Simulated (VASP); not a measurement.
# HgTe (F-43m) in VASP: elastic constants with r2SCAN

Aim: the elastic constants of HgTe with r2SCAN.

All numbers are computed with VASP 6.6.1; they aren't measurements. Logs are shortened: lines on timing, memory, paths and dates and some standing lists are left out, and cuts for length are marked.

### Step 1. The cell of the first run

Symmetry: F-43m, No. 216, cubic system. Conventional cell: a = 6.573 Å, b = 6.573 Å, c = 6.573 Å, α = 90.00°, β = 90.00°, γ = 90.00°. Hg (site symmetry -43m) has 4 Te at 2.85 Å within 3.7 Å. Te (site symmetry -43m) has 4 Hg at 2.85 Å within 3.7 Å.

### Step 2. Elastic constants, r2SCAN

INCAR reads:

```
SYSTEM = HgTe
PREC = Accurate
ENCUT = 600
EDIFF = 1E-8
ISMEAR = 0
SIGMA = 0.05
LREAL = .FALSE.
LASPH = .TRUE.
NELM = 60
ALGO = Normal
ISIF = 3
LWAVE = .FALSE.
LCHARG = .TRUE.
METAGGA = R2SCAN
LMIXTAU = .TRUE.
NBANDS = 16
IBRION = 6
NFREE = 2
POTIM = 0.015
NSW = 1
KPAR = 4
```

KPOINTS reads:

```
regular mesh
0
G
  8 8 8
  0 0 0
```

POSCAR reads:

```
HgTe
1.0
    0.0000000000      3.2862668798      3.2862668798
    3.2862668798      0.0000000000      3.2862668798
    3.2862668798      3.2862668798      0.0000000000
Hg Te
1 1
Direct
    0.0000000000      0.0000000000      0.0000000000
    0.2500000000      0.2500000000      0.2500000000
```

Potentials or basis: VASP PAW PBE potentials, release 64 (Hg, Te).

Started as:

```
$ cat potpaw_PBE.64/Hg/POTCAR potpaw_PBE.64/Te/POTCAR > POTCAR
$ mpirun -np 4 vasp_std > vasp.out
```

OUTCAR:

```text
SYSTEM = HgTe
   PREC = Accurate
   ENCUT = 600
   EDIFF = 1E-8
   ISMEAR = 0
   LREAL = .FALSE.
   LASPH = .TRUE.
   NELM = 60
   ISIF = 3
   METAGGA = R2SCAN
   IBRION = 6
   NFREE = 2
   POTIM = 0.015
   NSW = 1

 ion  position               nearest neighbor table
   1  0.000  0.000  0.000-   2 2.85   2 2.85   2 2.85   2 2.85
   2  0.250  0.250  0.250-   1 2.85   1 2.85   1 2.85   1 2.85

  LATTYP: Found a face centered cubic cell.
 ALAT       =     6.5725337596

  Lattice vectors:

 A1 = (   0.0000000000,   3.2862668798,   3.2862668798)
 A2 = (   3.2862668798,   0.0000000000,   3.2862668798)
 A3 = (   3.2862668798,   3.2862668798,   0.0000000000)

Analysis of symmetry for initial positions (statically):
=====================================================================
 Subroutine PRICEL returns:
 Original cell was already a primitive cell.

 Routine SETGRP: Setting up the symmetry group for a
 face centered cubic supercell.

 Subroutine GETGRP returns: Found 24 space group operations
 (whereof 24 operations were pure point group operations)
 out of a pool of 48 trial point group operations.

The static configuration has the point symmetry T_d .

Analysis of symmetry for dynamics (positions and initial velocities):
=====================================================================
 Subroutine PRICEL returns:
 Original cell was already a primitive cell.

 Routine SETGRP: Setting up the symmetry group for a
 face centered cubic supercell.

 Subroutine GETGRP returns: Found 24 space group operations
 (whereof 24 operations were pure point group operations)
 out of a pool of 48 trial point group operations.

The dynamic configuration has the point symmetry T_d .

 Subroutine INISYM returns: Found 24 space group operations
 (whereof 24 operations are pure point group operations),
 and found     1 'primitive' translations

----------------------------------------------------------------------------------------

                                     Primitive cell

  volume of cell :      70.9804

  direct lattice vectors                    reciprocal lattice vectors
     0.000000000  3.286266880  3.286266880    -0.152148325  0.152148325  0.152148325
     3.286266880  0.000000000  3.286266880     0.152148325 -0.152148325  0.152148325
     3.286266880  3.286266880  0.000000000     0.152148325  0.152148325 -0.152148325

  length of vectors
     4.647483191  4.647483191  4.647483191     0.263528629  0.263528629  0.263528629

  position of ions in fractional coordinates (direct lattice)
     0.000000000  0.000000000  0.000000000
     0.250000000  0.250000000  0.250000000

  ion indices of the primitive-cell ions
   primitive index   ion index
                 1           1
                 2           2

----------------------------------------------------------------------------------------

 KPOINTS: regular mesh

Automatic generation of k-mesh.
 Grid dimensions read from file:
 generate k-points for:    8    8    8

 Generating k-lattice:

  Cartesian coordinates                     Fractional coordinates (reciprocal lattice)
[... 104 lines left out ...]
 Free energy of the ion-electron system (eV)
  ---------------------------------------------------
  ext. energy  EPLUGINS =         0.00000000
  ---------------------------------------------------
  free energy    TOTEN  =       -75.16281335 eV

  energy without entropy =      -75.16266270  energy(sigma->0) =      -75.16273803

------------------------ aborting loop because EDIFF is reached ----------------------------------------

  FORCE on cell =-STRESS in cart. coord.  units (eV):
  Direction    XX          YY          ZZ          XY          YZ          ZX
  --------------------------------------------------------------------------------------
  -------------------------------------------------------------------------------------
  Total        0.0440043      0.0440043      0.0440043     -0.0000000     -0.0000000      0.0000000
  in kB        0.9932696      0.9932696      0.9932696     -0.0000000     -0.0000000      0.0000000
  external PRESSURE =       0.9932696 kB  Pullay stress =       0.0000000 kB
[... 89 lines left out ...]
  FREE ENERGIE OF THE ION-ELECTRON SYSTEM (eV)
  ---------------------------------------------------
  free  energy   TOTEN  =       -75.1596290121 eV

  energy  without entropy=      -75.1595105085  energy(sigma->0) =      -75.15956976

[... ionic steps 4 to 14 ...]

--------------------------------------- Ionic step       15  -------------------------------------------

 number of electron      17.9999999 magnetization

------------------------ aborting loop because EDIFF is reached ----------------------------------------
[... 67 lines left out ...]
--------------------------------------- Ionic step       17  -------------------------------------------

 number of electron      17.9999999 magnetization

 Free energy of the ion-electron system (eV)
  ---------------------------------------------------
  ext. energy  EPLUGINS =         0.00000000
  ---------------------------------------------------
  free energy    TOTEN  =       -75.16248200 eV

  energy without entropy =      -75.16233326  energy(sigma->0) =      -75.16240763

 E-fermi :   2.3620     XC(G=0):  -9.0776

 val. band max:        2.3530507889   @ k =   0.0000   0.0000   0.0000
 cond. band min:       3.1335978918   @ k =   0.0000   0.1250   0.0000
 fundamental gap:      0.7805471029
 Fermi energy:         2.3619844920

 k-point     1 :       0.0000    0.0000    0.0000
  band No.  band energies     occupation
      1      -9.6998      2.00000
      2      -5.0209      2.00000
      3      -5.0090      2.00000
      4      -4.9970      2.00000
      5      -4.4981      2.00000
      6      -4.4979      2.00000
[... 433 lines left out ...]
      3      -4.8124      2.00000
      4      -4.5312      2.00000
      5      -4.4924      2.00000
      6      -4.1308      2.00000
[... 8 lines left out ...]
     15      12.6763      0.00000
     16      13.1468      0.00000

 [... further k-points ...]

------------------------ aborting loop because EDIFF is reached ----------------------------------------

  FORCE on cell =-STRESS in cart. coord.  units (eV):
  Direction    XX          YY          ZZ          XY          YZ          ZX
  --------------------------------------------------------------------------------------
  -------------------------------------------------------------------------------------
  Total        0.0444156      0.0458550      0.0458550      0.0000000      0.0632864      0.0000000
  in kB        1.0025532      1.0350447      1.0350447      0.0000000      1.4285073      0.0000000
  external PRESSURE =       1.0242142 kB  Pullay stress =       0.0000000 kB
[... 17 lines left out ...]
  FREE ENERGIE OF THE ION-ELECTRON SYSTEM (eV)
  ---------------------------------------------------
  free  energy   TOTEN  =       -75.1624820033 eV

  energy  without entropy=      -75.1623332564  energy(sigma->0) =      -75.16240763

 INTERNAL STRAIN TENSORS FROM STRAINED CELLS
 ============================================

 INTERNAL STRAIN TENSOR FOR ION    1 for displacements in x,y,z  (eV/Angst):
          X           Y           Z          XY          YZ          ZX
  --------------------------------------------------------------------------------
  x     0.00000     0.00000    -0.00000     0.00000     4.23167    -0.00000
  y    -0.00000     0.00000     0.00000    -0.00000    -0.00000     4.23169
  z    -0.00000     0.00000    -0.00000     4.23028    -0.00000    -0.00000

 INTERNAL STRAIN TENSORS FROM DISPLACED ATOMS
 ============================================

 INTERNAL STRAIN TENSOR FOR ION    1 for displacements in x,y,z  (eV/Angst):
          X           Y           Z          XY          YZ          ZX
  --------------------------------------------------------------------------------
  x     0.00000    -0.00000    -0.00000     0.00000     4.21907     0.00000
  y     0.00000     0.00000     0.00000     0.00000     0.00000     4.21907
  z    -0.00000    -0.00000     0.00000     4.21907     0.00000     0.00000

 INTERNAL STRAIN TENSOR FOR ION    2 for displacements in x,y,z  (eV/Angst):
          X           Y           Z          XY          YZ          ZX
  --------------------------------------------------------------------------------
  x     0.00000    -0.00000    -0.00000     0.00000    -4.21949     0.00000
  y    -0.00000     0.00000    -0.00000     0.00000     0.00000    -4.21949
  z    -0.00000    -0.00000     0.00000    -4.21949     0.00000     0.00000

 Eigenvectors and eigenvalues of the dynamical matrix
 ----------------------------------------------------

   1 f  =    3.038177 THz    19.089426 2PiTHz  101.342661 cm-1    12.564883 meV
             X         Y         Z           dx          dy          dz
      0.000000  0.000000  0.000000    -0.623393    0.000000    0.000000
      1.643133  1.643133  1.643133     0.781909    0.000000    0.000000
[... 21 lines left out ...]
   6 f/i=    0.000563 THz     0.003537 2PiTHz    0.018780 cm-1     0.002328 meV
             X         Y         Z           dx          dy          dz
      0.000000  0.000000  0.000000     0.000000    0.199906    0.755923
      1.643133  1.643133  1.643133     0.000000    0.159379    0.602675

--------------------------------------------------------------------------------------------------------

 ELASTIC MODULI CONTR FROM IONIC RELAXATION (kBar)
 Direction    XX          YY          ZZ          XY          YZ          ZX
 --------------------------------------------------------------------------------
 XX          -0.0000      0.0000      0.0000     -0.0000      0.0000     -0.0000
 YY           0.0000     -0.0000      0.0000     -0.0000     -0.0000      0.0000
 ZZ           0.0000      0.0000     -0.0000      0.0000     -0.0000     -0.0000
 XY          -0.0000     -0.0000      0.0000   -136.4351      0.0000      0.0000
 YZ           0.0000     -0.0000     -0.0000      0.0000   -136.4351      0.0000
 ZX          -0.0000      0.0000     -0.0000      0.0000      0.0000   -136.4351
 --------------------------------------------------------------------------------

 TOTAL ELASTIC MODULI (kBar)
 Direction    XX          YY          ZZ          XY          YZ          ZX
 --------------------------------------------------------------------------------
 XX         504.3426    355.5087    355.5087     -0.0000     -0.0000      0.0000
 YY         355.5087    504.3426    355.5087      0.0000     -0.0000      0.0000
 ZZ         355.5087    355.5087    504.3426      0.0000     -0.0000      0.0000
 XY          -0.0000      0.0000      0.0000    199.1859      0.0000      0.0000
 YZ          -0.0000     -0.0000     -0.0000      0.0000    199.1859      0.0000
 ZX           0.0000      0.0000      0.0000      0.0000      0.0000    199.1859
 --------------------------------------------------------------------------------
```

Run time: 34 min. Hardware: 4 MPI ranks of Intel Xeon Platinum 8488C (Sapphire Rapids), shared host; peak memory 0.54 GiB.

Results:

* Elastic constants C11, C12, C44: 50, 36, 20 GPa
* Voigt bulk modulus: 41 GPa
* Highest phonon frequency at Γ, LO-TO splitting left out: 101 cm⁻¹

Phonon frequencies in cm⁻¹ (negative: imaginary):
```tsv
q point	frequencies
(0.000, 0.000, 0.000)	0 0 0 101 101 101
```

Elastic tensor in Voigt notation (GPa, in the Cartesian axes of the cell as first typed):
```
50 36 36  0  0  0
36 50 36  0  0  0
36 36 50  0  0  0
 0  0  0 20  0  0
 0  0  0  0 20  0
 0  0  0  0  0 20
```

Clamped-ion elastic tensor (GPa):
```
50 36 36  0  0  0
36 50 36  0  0  0
36 36 50  0  0  0
 0  0  0 34  0  0
 0  0  0  0 34  0
 0  0  0  0  0 34
```

Caveat: the PAW data sets were made with another functional, which shifts forces and pressure a little; spin-orbit coupling is left out, which moves the levels of the heavy elements.
